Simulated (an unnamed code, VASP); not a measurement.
# Rh: VASP beside the unnamed code

```
Rh
1.0
     1.85340   -2.12697    0.00000
     1.85340    2.12697    0.00000
     0.00000    0.00000    1.24303
Rh
1
Direct
  0.50000 0.50000 0.00000
```

Alike in both runs: task relaxation of cell and atoms; functional PBE; k mesh 6 × 6 × 14; occupations gaussian, width 0.1 eV; no spin polarisation.

```csv
,VASP,unnamed code
version,VASP 6.6.1,unnamed code
potentials or method,"VASP PAW PBE potentials, release 64 (Rh_sv_GW), cutoff 620 eV","scalar-relativistic, plane waves, PAW"
valence electrons in the cell,17,17
```

|  | VASP | unnamed code | unnamed code less VASP |
| --- | --- | --- | --- |
| gap on the k mesh at the Fermi level, each at its own relaxed structure (eV) | none | none | - |
| relaxed volume (Å³/atom) | 14.06 | 15.37 | +1.313 |
| relaxed length of the cell vector where the two differ most in proportion (Å) | 2.090 | 2.552 | +0.4624 |

A gap of «none» marks a metal or a gap that the smearing closes. One of these differences is far larger than is usual between the two programs; its cause wasn't traced.

The k mesh is coarse, so the values compare programs but aren't converged. Noted on VASP's run: the volume moved by over 15 %.

Time and hardware:

|  | VASP | unnamed code |
| --- | --- | --- |
| wall time | not given | 75 s |
| run on | 1 core | 1 thread |
| processor | AMD EPYC 7R13 (Zen 3) | Arm Neoverse N1 |
| launch command | `mpirun -np 1 vasp_std > vasp.out` | `dft run input.yaml --threads 1 --pin off --max-ram 2560MiB --backend cpu --events-out ev --progress --plain --runs-dir out` |

Each time is that of a single run on a host shared with other jobs, which can slow it. The unnamed code's time covers its whole relaxation, of 31 steps. The unnamed code was a development build.
